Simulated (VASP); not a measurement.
# Cs2AgBiBr6 (Fm-3m) in VASP: relaxation of cell and atoms with PBE

Aim: the relaxation of cell and atoms of Cs2AgBiBr6 with PBE.

Program: VASP 6.6.1. These are calculated values, not measurements. Logs are shortened: lines on timing, memory, paths and dates and some standing lists are left out, and cuts for length are marked.

**1. The cell of the first run**

It takes space group Fm-3m (No. 225, cubic). Conventional cell: a = 11.232 Å, b = 11.232 Å, c = 11.232 Å, α = 90.00°, β = 90.00°, γ = 90.00°. Within 5.2 Å of Cs (site symmetry -43m) lie 12 Br at 3.97 Å and 4 Ag at 4.86 Å and 4 Bi at 4.86 Å. Within 3.7 Å of Ag (site symmetry m-3m) lie 6 Br at 2.80 Å. Within 3.7 Å of Bi (site symmetry m-3m) lie 6 Br at 2.81 Å. Within 3.7 Å of Br (site symmetry 4mm) lie 1 Ag at 2.80 Å and 1 Bi at 2.81 Å.

**2. Relaxation of cell and atoms, PBE**

Input file INCAR:

```
SYSTEM = Cs2AgBiBr6
  PREC = Accurate
  ENCUT = 600
  EDIFF = 1E-6
  ISMEAR = -1
  SIGMA = 0.02
  LREAL = .False.
  LASPH = .True.
  NELM = 100
  ALGO = Normal
  ISIF = 3
  LWAVE = .False.
  LCHARG = .False.
  GGA = PE
  IBRION = 2
  NSW = 80
  EDIFFG = -0.005
```

Input file KPOINTS:

```
regular mesh
0
Gamma
  4 4 4
  0 0 0
```

Input file POSCAR:

```
Cs2AgBiBr6
1.0
    0.0000000000      5.6161000000      5.6161000000
    5.6161000000      0.0000000000      5.6161000000
    5.6161000000      5.6161000000      0.0000000000
Cs Ag Bi Br
2 1 1 6
Direct
    0.2500000000      0.2500000000      0.2500000000
    0.7500000000      0.7500000000      0.7500000000
    0.5000000000      0.5000000000      0.5000000000
    0.0000000000      0.0000000000      0.0000000000
    0.2505500000      0.7494500000      0.2505500000
    0.2505500000      0.7494500000      0.7494500000
    0.7494500000      0.2505500000      0.7494500000
    0.7494500000      0.2505500000      0.2505500000
    0.2505500000      0.2505500000      0.7494500000
    0.7494500000      0.7494500000      0.2505500000
```

Potentials or basis: VASP PAW PBE potentials, release 64 (Cs_sv, Ag, Bi_d, Br).

The run is started by

```
$ cat potpaw_PBE.64/Cs_sv/POTCAR potpaw_PBE.64/Ag/POTCAR potpaw_PBE.64/Bi_d/POTCAR potpaw_PBE.64/Br/POTCAR > POTCAR
$ mpirun -np 1 vasp_std > vasp.out
```

OUTCAR:

```text
SYSTEM = Cs2AgBiBr6
   PREC = Accurate
   ENCUT = 600
   EDIFF = 1E-6
   ISMEAR = -1
   LREAL = .False.
   LASPH = .True.
   NELM = 100
   ISIF = 3
   GGA = PE
   IBRION = 2
   NSW = 80
   EDIFFG = -0.005

 ion  position               nearest neighbor table
   1  0.250  0.250  0.250-
   2  0.750  0.750  0.750-
   3  0.500  0.500  0.500-   5 2.80   6 2.80   7 2.80   8 2.80   9 2.80  10 2.80
   4  0.000  0.000  0.000-   5 2.81   6 2.81   7 2.81   8 2.81   9 2.81  10 2.81
   5  0.251  0.749  0.251-   3 2.80   4 2.81
   6  0.251  0.749  0.749-   3 2.80   4 2.81
   7  0.749  0.251  0.749-   3 2.80   4 2.81
   8  0.749  0.251  0.251-   3 2.80   4 2.81
   9  0.251  0.251  0.749-   3 2.80   4 2.81
  10  0.749  0.749  0.251-   3 2.80   4 2.81

  LATTYP: Found a face centered cubic cell.
 ALAT       =    11.2322000000

  Lattice vectors:

 A1 = (   0.0000000000,   5.6161000000,   5.6161000000)
 A2 = (   5.6161000000,   0.0000000000,   5.6161000000)
 A3 = (   5.6161000000,   5.6161000000,   0.0000000000)

Analysis of symmetry for initial positions (statically):
=====================================================================
 Subroutine PRICEL returns:
 Original cell was already a primitive cell.

 Routine SETGRP: Setting up the symmetry group for a
 face centered cubic supercell.

 Subroutine GETGRP returns: Found 48 space group operations
 (whereof 48 operations were pure point group operations)
 out of a pool of 48 trial point group operations.

The static configuration has the point symmetry O_h .

Analysis of symmetry for dynamics (positions and initial velocities):
=====================================================================
 Subroutine PRICEL returns:
 Original cell was already a primitive cell.

 Routine SETGRP: Setting up the symmetry group for a
 face centered cubic supercell.

 Subroutine GETGRP returns: Found 48 space group operations
 (whereof 48 operations were pure point group operations)
 out of a pool of 48 trial point group operations.

The dynamic configuration has the point symmetry O_h .

 Subroutine INISYM returns: Found 48 space group operations
 (whereof 48 operations are pure point group operations),
 and found     1 'primitive' translations

----------------------------------------------------------------------------------------

                                     Primitive cell

  volume of cell :     354.2701

  direct lattice vectors                    reciprocal lattice vectors
     0.000000000  5.616100000  5.616100000    -0.089029754  0.089029754  0.089029754
     5.616100000  0.000000000  5.616100000     0.089029754 -0.089029754  0.089029754
     5.616100000  5.616100000  0.000000000     0.089029754  0.089029754 -0.089029754

  length of vectors
     7.942364788  7.942364788  7.942364788     0.154204057  0.154204057  0.154204057

  position of ions in fractional coordinates (direct lattice)
     0.250000000  0.250000000  0.250000000
     0.750000000  0.750000000  0.750000000
     0.500000000  0.500000000  0.500000000
     0.000000000  0.000000000  0.000000000
     0.250550000  0.749450000  0.250550000
     0.250550000  0.749450000  0.749450000
     0.749450000  0.250550000  0.749450000
     0.749450000  0.250550000  0.250550000
     0.250550000  0.250550000  0.749450000
     0.749450000  0.749450000  0.250550000

  ion indices of the primitive-cell ions
   primitive index   ion index
                 1           1
                 2           2
                 3           3
                 4           4
                 5           5
                 6           6
                 7           7
                 8           8
                 9           9
                10          10

----------------------------------------------------------------------------------------

 KPOINTS: regular mesh

Automatic generation of k-mesh.
 Grid dimensions read from file:
 generate k-points for:    4    4    4

 Generating k-lattice:

  Cartesian coordinates                     Fractional coordinates (reciprocal lattice)
    -0.022257438  0.022257438  0.022257438     0.250000000  0.000000000  0.000000000
     0.022257438 -0.022257438  0.022257438     0.000000000  0.250000000  0.000000000
     0.022257438  0.022257438 -0.022257438     0.000000000  0.000000000  0.250000000

  Length of vectors
     0.038551014  0.038551014  0.038551014

  Shift w.r.t. Gamma in fractional coordinates (k-lattice)
     0.000000000  0.000000000  0.000000000

 Subroutine IBZKPT returns following result:
 ===========================================

 Found      8 irreducible k-points:

 Following reciprocal coordinates:
            Coordinates               Weight
  0.000000  0.000000  0.000000      1.000000
  0.250000  0.000000  0.000000      8.000000
  0.500000  0.000000  0.000000      4.000000
  0.250000  0.250000  0.000000      6.000000
  0.500000  0.250000  0.000000     24.000000
 -0.250000  0.250000  0.000000     12.000000
  0.500000  0.500000  0.000000      3.000000
 -0.250000  0.500000  0.250000      6.000000
   k-points           NKPTS =      8   k-points in BZ     NKDIM =      8   number of bands    NBANDS=     51
   number of dos      NEDOS =    301   number of ions     NIONS =     10
   total plane-waves  NPLWV = 262144
   dimension x,y,z NGX =    64 NGY =   64 NGZ =   64
   dimension x,y,z NGXF=   128 NGYF=  128 NGZF=  128
   ions per type =               2   1   1   6
   NGX,Y,Z   is equivalent  to a cutoff of  13.40, 13.40, 13.40 a.u.
   NGXF,Y,Z  is equivalent  to a cutoff of  26.79, 26.79, 26.79 a.u.
 SYSTEM =  Cs2AgBiBr6
   PREC   = accura    normal or accurate (medium, high low for compatibility)
   ISTART =      0    job   : 0-new  1-cont  2-samecut
   ICHARG =      2    charge: 1-file 2-atom 10-const
   ISPIN  =      1    spin polarized calculation?
   LNONCOLLINEAR =      F non collinear calculations
   LSORBIT =      F    spin-orbit coupling
   LASPH  =      T    aspherical Exc in radial PAW
   ENCUT  =  600.0 eV  44.10 Ry    6.64 a.u.  15.86 15.86 15.86*2*pi/ulx,y,z
   NELM   =    100;   NELMIN=  2; NELMDL= -5     # of ELM steps
   EDIFF  = 0.1E-05   stopping-criterion for ELM
   LREAL  =      F    real-space projection
   EDIFFG = -.5E-02   stopping-criterion for IOM
   NSW    =     80    number of steps for IOM
   IBRION =      2    ionic relax: 0-MD 1-quasi-New 2-CG
   NFREE  =      1    steps in history (QN), initial steepest desc. (CG)
   ISIF   =      3    stress and relaxation
   ISYM   =      2    0-nonsym 1-usesym 2-fastsym
   POTIM  = 0.5000    time-step for ionic-motion
   TEBEG  =    0.0;   TEEND  =   0.0 temperature during run
   PSTRESS=    0.0 pullay stress
   NELECT =      86.0000    total number of electrons
   NUPDOWN=      -1.0000    fix difference up-down
   EMIN   =  10.00;   EMAX   =-10.00  energy-range for DOS
   EFERMI =   0.00;   METHOD = LEGACY
   ISMEAR =    -1;   SIGMA  =   0.02  broadening in eV -4-tet -1-fermi 0-gaus
   EFERMI_NEDOS =   21; number of points for ismear=-14 and -15
   IALGO  =     38    algorithm
   IMIX   =      4    mixing-type and parameters
     AMIX     =   0.40;   BMIX     =  1.00
     AMIX_MAG =   1.60;   BMIX_MAG =  1.00
  volume/ion in A,a.u.               =      35.43       239.07
  Fermi-wavevector in a.u.,A,eV,Ry     =   1.021244  1.929871 14.190049  1.042939
  Thomas-Fermi vector in A             =   2.154858
   LORBIT       =      0    0 simple, 1 ext, 2 COOP (PROOUT), +10 PAW based schemes
   GGA     = PE    functional components
   LHFCALC =     F    Hartree Fock is set to
   AEXX    =    0.0000 exact exchange contribution
   IVDW    =     0    specifies the selected vdW correction
   LEPSILON=     F    determine dielectric tensor
   LRPA    =     F    only Hartree local field effects (RPA)
 conjugate gradient relaxation of ions
 non-spin polarized calculation
  energy-cutoff  :      600.00
  volume of cell :      354.27
 maximum number of plane-waves:     11858
   NGX = 31   NGY = 31   NGZ = 31

--------------------------------------- Ionic step        1  -------------------------------------------

 number of electron      85.9999996 magnetization

 Free energy of the ion-electron system (eV)
  ---------------------------------------------------
  ext. energy  EPLUGINS =         0.00000000
  ---------------------------------------------------
  free energy    TOTEN  =       -29.47640601 eV

  energy without entropy =      -29.47640601  energy(sigma->0) =      -29.47640601

------------------------ aborting loop because EDIFF is reached ----------------------------------------

  FORCE on cell =-STRESS in cart. coord.  units (eV):
  Direction    XX          YY          ZZ          XY          YZ          ZX
  --------------------------------------------------------------------------------------
  -------------------------------------------------------------------------------------
  Total        4.1278846      4.1278846      4.1278846      0.0000000      0.0000000     -0.0000000
  in kB       18.6682513     18.6682513     18.6682513      0.0000000      0.0000000     -0.0000000
  external PRESSURE =      18.6682513 kB  Pullay stress =       0.0000000 kB

 VOLUME and BASIS-vectors are now :
 -----------------------------------------------------------------------------
  energy-cutoff  :      600.00
  volume of cell :      354.27
      direct lattice vectors                 reciprocal lattice vectors
     0.000000000  5.616100000  5.616100000    -0.089029754  0.089029754  0.089029754
     5.616100000  0.000000000  5.616100000     0.089029754 -0.089029754  0.089029754
     5.616100000  5.616100000  0.000000000     0.089029754  0.089029754 -0.089029754
[... 222 lines left out ...]
 -----------------------------------------------------------------------------------
      2.86836      2.86836      2.86836        -0.000000     -0.000000      0.000000
      8.60508      8.60508      8.60508         0.000000     -0.000000     -0.000000
      5.73672      5.73672      5.73672         0.000000     -0.000000      0.000000
      0.00000      0.00000      0.00000         0.000000     -0.000000     -0.000000
      5.73672      2.88395      5.73672         0.000000      0.005816      0.000000
      8.58948      5.73672      5.73672        -0.005816     -0.000000     -0.000000
      5.73672      8.58948      5.73672         0.000000     -0.005816     -0.000000
      2.88395      5.73672      5.73672         0.005816     -0.000000      0.000000
      5.73672      5.73672      2.88395         0.000000     -0.000000      0.005816
      5.73672      5.73672      8.58948         0.000000     -0.000000     -0.005816
 -----------------------------------------------------------------------------------
    total drift:                                0.000000      0.000000      0.000000

  FREE ENERGIE OF THE ION-ELECTRON SYSTEM (eV)
  ---------------------------------------------------
  free  energy   TOTEN  =       -29.6140172232 eV

  energy  without entropy=      -29.6140172232  energy(sigma->0) =      -29.61401722

--------------------------------------- Ionic step        7  -------------------------------------------

 number of electron      86.0000006 magnetization

 Free energy of the ion-electron system (eV)
  ---------------------------------------------------
  ext. energy  EPLUGINS =         0.00000000
  ---------------------------------------------------
  free energy    TOTEN  =       -29.61404916 eV

  energy without entropy =      -29.61404916  energy(sigma->0) =      -29.61404916

 E-fermi :   1.2485     XC(G=0):  -7.8823

 val. band max:        0.7743585261   @ k =   0.5000   0.5000   0.0000
 cond. band min:       2.1020916077   @ k =   0.5000   0.0000   0.0000
 fundamental gap:      1.3277330816
 Fermi energy:         1.2485206000

 k-point     1 :       0.0000    0.0000    0.0000
  band No.  band energies     occupation
      1     -22.2401      2.00000
      2     -22.2401      2.00000
      3     -22.2172      2.00000
      4     -22.2172      2.00000
      5     -22.2172      2.00000
      6     -19.8583      2.00000
[... 443 lines left out ...]
 POSITION                                       TOTAL-FORCE (eV/Angst)
 -----------------------------------------------------------------------------------
      2.86956      2.86956      2.86956         0.000000      0.000000      0.000000
      8.60869      8.60869      8.60869         0.000000      0.000000      0.000000
      5.73913      5.73913      5.73913        -0.000000      0.000000      0.000000
      0.00000      5.73913      5.73913        -0.000000      0.000000      0.000000
      5.73913      2.88554      5.73913        -0.000000     -0.000859      0.000000
      8.59271      5.73913      5.73913         0.000859      0.000000      0.000000
      5.73913      8.59271      5.73913        -0.000000      0.000859      0.000000
      2.88554      5.73913      5.73913        -0.000859      0.000000      0.000000
      5.73913      5.73913      2.88554        -0.000000      0.000000     -0.000859
      5.73913      5.73913      8.59271        -0.000000      0.000000      0.000859
 -----------------------------------------------------------------------------------
    total drift:                                0.000000      0.000000      0.000000

  FREE ENERGIE OF THE ION-ELECTRON SYSTEM (eV)
  ---------------------------------------------------
  free  energy   TOTEN  =       -29.6140491552 eV

  energy  without entropy=      -29.6140491552  energy(sigma->0) =      -29.61404916

 reached required accuracy - stopping structural energy minimisation
```

It took 13 min on 1 thread of Intel Xeon Platinum 8559C (Emerald Rapids), shared host; peak memory 0.75 GiB.

What came out:

| Item | Value |
| --- | --- |
| Free energy | -29.6140 eV |
| Relaxed volume | 37.81 Å³/atom |
| Relaxed cell | a = 8.116 Å, b = 8.116 Å, c = 8.116 Å, α = 60.00°, β = 60.00°, γ = 60.00° |
| Space group after relaxing (to 0.1 Å) | Fm-3m (No. 225) |
| Energy gained by relaxing | 13.8 meV/atom |
| Ionic steps | 7 |
| Pressure after relaxing | 0.0 GPa |
| Band gap on the k mesh | 1.33 eV (least direct gap 2.38 eV) |

Step by step:
| step | energy change (eV) | largest force (eV/Å) | pressure (GPa) | volume (Å³) |
| --- | --- | --- | --- | --- |
| 1 | 0.0000 | 0.2944 | 1.87 | 354.27 |
| 2 | -0.1367 | 0.0207 | 0.10 | 375.86 |
| 3 | -0.1370 | 0.0353 | 0.02 | 377.00 |
| 4 | -0.1370 | 0.0292 | 0.05 | 376.53 |
| 5 | -0.1373 | 0.0193 | 0.04 | 376.84 |
| 6 | -0.1376 | 0.0058 | 0.02 | 377.59 |
| 7 | -0.1376 | 0.0009 | -0.01 | 378.07 |

Final structure:
```
Cs Ag Bi Br
1.0
     0.00000    5.73913    5.73913
     5.73913    0.00000    5.73913
     5.73913    5.73913    0.00000
Cs Ag Bi Br
2 1 1 6
Direct
  0.25000 0.25000 0.25000
  0.75000 0.75000 0.75000
  0.50000 0.50000 0.50000
  0.00000 0.00000 0.00000
  0.25139 0.74861 0.25139
  0.25139 0.74861 0.74861
  0.74861 0.25139 0.74861
  0.74861 0.25139 0.25139
  0.25139 0.25139 0.74861
  0.74861 0.74861 0.25139
```

Caveat: spin-orbit coupling is left out, which moves the levels of the heavy elements.
